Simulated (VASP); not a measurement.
# TlBr (Pm-3m) in VASP: further runs, part 2 of 2

VASP 6.6.1.

### Step 5. Relaxation of cell and atoms, PBE, target pressure 2 GPa, at which the enthalpy is minimised

This run uses another cell than the first one, of 31.52 Å³/atom.

Contents of INCAR:

```
SYSTEM = TlBr
ALGO = Normal
EDIFF = 1E-7
EDIFFG = -0.01
ENCUT = 500
GGA = PE
GGA_COMPAT = .FALSE.
IBRION = 2
ISIF = 3
ISMEAR = -1
LASPH = .TRUE.
LCHARG = .FALSE.
LREAL = .FALSE.
LWAVE = .FALSE.
NELM = 120
NELMIN = 4
NSW = 80
PREC = Accurate
PSTRESS = 20.0
SIGMA = 0.05
```

Contents of KPOINTS:

```
k-points
0
G
  7 7 7
  0 0 0
```

Contents of POSCAR:

```
TlBr
1.0
    3.9800000000      0.0000000000      0.0000000000
    0.0000000000      3.9800000000      0.0000000000
    0.0000000000      0.0000000000      3.9800000000
Tl Br
1 1
Direct
    0.0000000000      0.0000000000      0.0000000000
    0.5000000000      0.5000000000      0.5000000000
```

Potentials or basis: VASP PAW PBE potentials, release 64 (Tl_d, Br).

Launch:

```bash
$ cat potpaw_PBE.64/Tl_d/POTCAR potpaw_PBE.64/Br/POTCAR > POTCAR
$ mpirun -np 1 vasp_std > vasp.out
```

OUTCAR:

```text
SYSTEM = TlBr
   EDIFF = 1E-7
   EDIFFG = -0.01
   ENCUT = 500
   GGA = PE
   IBRION = 2
   ISIF = 3
   ISMEAR = -1
   LASPH = .TRUE.
   LREAL = .FALSE.
   NELM = 120
   NELMIN = 4
   NSW = 80
   PREC = Accurate
   PSTRESS = 20.0

 ion  position               nearest neighbor table
   1  0.000  0.000  0.000-   2 3.45   2 3.45   2 3.45   2 3.45   2 3.45   2 3.45   2 3.45   2 3.45

   2  0.500  0.500  0.500-   1 3.45   1 3.45   1 3.45   1 3.45   1 3.45   1 3.45   1 3.45   1 3.45

  LATTYP: Found a simple cubic cell.
 ALAT       =     3.9800000000

  Lattice vectors:

 A1 = (   3.9800000000,   0.0000000000,   0.0000000000)
 A2 = (   0.0000000000,   3.9800000000,   0.0000000000)
 A3 = (   0.0000000000,   0.0000000000,   3.9800000000)

Analysis of symmetry for initial positions (statically):
=====================================================================
 Subroutine PRICEL returns:
 Original cell was already a primitive cell.

 Routine SETGRP: Setting up the symmetry group for a
 simple cubic supercell.

 Subroutine GETGRP returns: Found 48 space group operations
[... 150 lines left out ...]

--------------------------------------- Ionic step        1  -------------------------------------------

 number of electron      20.0000005 magnetization

 Free energy of the ion-electron system (eV)
  ---------------------------------------------------
  ext. energy  EPLUGINS =         0.00000000
  ---------------------------------------------------
  free energy    TOTEN  =        -5.53277447 eV

  energy without entropy =       -5.53277447  energy(sigma->0) =       -5.53277447

------------------------ aborting loop because EDIFF is reached ----------------------------------------

  FORCE on cell =-STRESS in cart. coord.  units (eV):
  Direction    XX          YY          ZZ          XY          YZ          ZX
  --------------------------------------------------------------------------------------
  -------------------------------------------------------------------------------------
  Total        0.4701986      0.4701986      0.4701986     -0.0000000     -0.0000000      0.0000000
  in kB       11.9493073     11.9493073     11.9493073     -0.0000000     -0.0000000      0.0000000
  external PRESSURE =      -8.0506927 kB  Pullay stress =      20.0000000 kB
[... 63 lines left out ...]
--------------------------------------- Ionic step        3  -------------------------------------------

 number of electron      20.0000000 magnetization

 Free energy of the ion-electron system (eV)
  ---------------------------------------------------
  ext. energy  EPLUGINS =         0.00000000
  ---------------------------------------------------
  free energy    TOTEN  =        -5.51494381 eV

  energy without entropy =       -5.51494381  energy(sigma->0) =       -5.51494381

 E-fermi :   3.5568     XC(G=0):  -9.1081

 val. band max:        2.5224648092   @ k =   0.4286   0.0000   0.0000
 cond. band min:       4.7792096046   @ k =   0.4286   0.0000   0.0000
 fundamental gap:      2.2567447954
 Fermi energy:         3.5568055719

 k-point     1 :       0.0000    0.0000    0.0000
  band No.  band energies     occupation
      1     -11.2121      2.00000
      2      -7.4663      2.00000
      3      -7.4663      2.00000
      4      -7.2741      2.00000
      5      -7.2741      2.00000
      6      -7.2741      2.00000
      7      -2.0195      2.00000
      8       1.2679      2.00000
      9       1.2679      2.00000
     10       1.2679      2.00000
     11       9.6324      0.00000
     12       9.6324      0.00000
     13      10.0303      0.00000
     14      10.0303      0.00000
[... 354 lines left out ...]
  energy  without entropy=       -5.5149438097  energy(sigma->0) =       -5.51494381

  enthalpy is  TOTEN    =        -4.7504684007 eV   P V=        0.7644754091

 reached required accuracy - stopping structural energy minimisation
```

Wall time 83 s (1 thread of Intel Xeon 8259CL, shared host); peak memory 0.15 GiB.

What came out:

```
Free energy                                                : -5.5149 eV
Relaxed volume                                             : 30.62 Å³/atom
Relaxed cell                                               : a = 3.942 Å, b = 3.942 Å, c = 3.942 Å, α = 90.00°, β = 90.00°, γ = 90.00°
Space group after relaxing (to 0.1 Å)                      : Pm-3m (No. 221)
Energy change on relaxing (the run minimises the enthalpy) : +8.9 meV/atom
Ionic steps                                                : 3
Pressure after relaxing                                    : 2.0 GPa
Band gap on the k mesh                                     : 2.26 eV
```

The path:
| step | energy change (eV) | largest force (eV/Å) | pressure (GPa) | volume (Å³) |
| --- | --- | --- | --- | --- |
| 1 | 0.0000 | 0.0000 | 1.19 | 63.04 |
| 2 | 0.0134 | 0.0000 | 1.82 | 61.61 |
| 3 | 0.0178 | 0.0000 | 2.00 | 61.24 |

Final structure:
```xyz
2
Lattice="3.9417 0.0000 0.0000 0.0000 3.9417 0.0000 0.0000 0.0000 3.9417" Properties=species:S:1:pos:R:3 pbc="T T T"
Tl    0.0000    0.0000    0.0000
Br    1.9708    1.9708    1.9708
```

Caveat: the cell is relaxed towards a set pressure, so the run minimises the enthalpy, not the energy; spin-orbit coupling is left out, which moves the levels of the heavy elements; an odd mesh through Γ misses points on the zone boundary, where band edges can lie.

### Step 6. Overview

| task | cell | gap on the mesh (eV) | pressure (GPa) |
| --- | --- | --- | --- |
| single point | a = 3.716 Å, 2 atoms | 1.73 | 9.9 |
| single point | a = 3.835 Å, 2 atoms | 2.14 | 5.0 |
| single point | a = 3.942 Å, 2 atoms | 2.26 | 2.0 |
| relaxation of cell and atoms | relaxed to 2 GPa from a = 3.980 Å, 2 atoms | 2.26 | 2.0 |

Alike in all rows: level PBE; potentials or basis VASP PAW PBE potentials, release 64 (Tl_d, Br); no spin polarisation; k mesh 7 × 7 × 7; cutoff (eV) 500; smearing fermi-dirac 0.05 eV.

Caveats: spin-orbit coupling is left out, which moves the levels of the heavy elements; an odd mesh through Γ misses points on the zone boundary, where band edges can lie; the cell stands under pressure (at least some runs); the cell is relaxed towards a set pressure, so the run minimises the enthalpy, not the energy (at least some runs).

Total energies depend on the potentials used, so only differences within one code and one set of settings carry meaning.
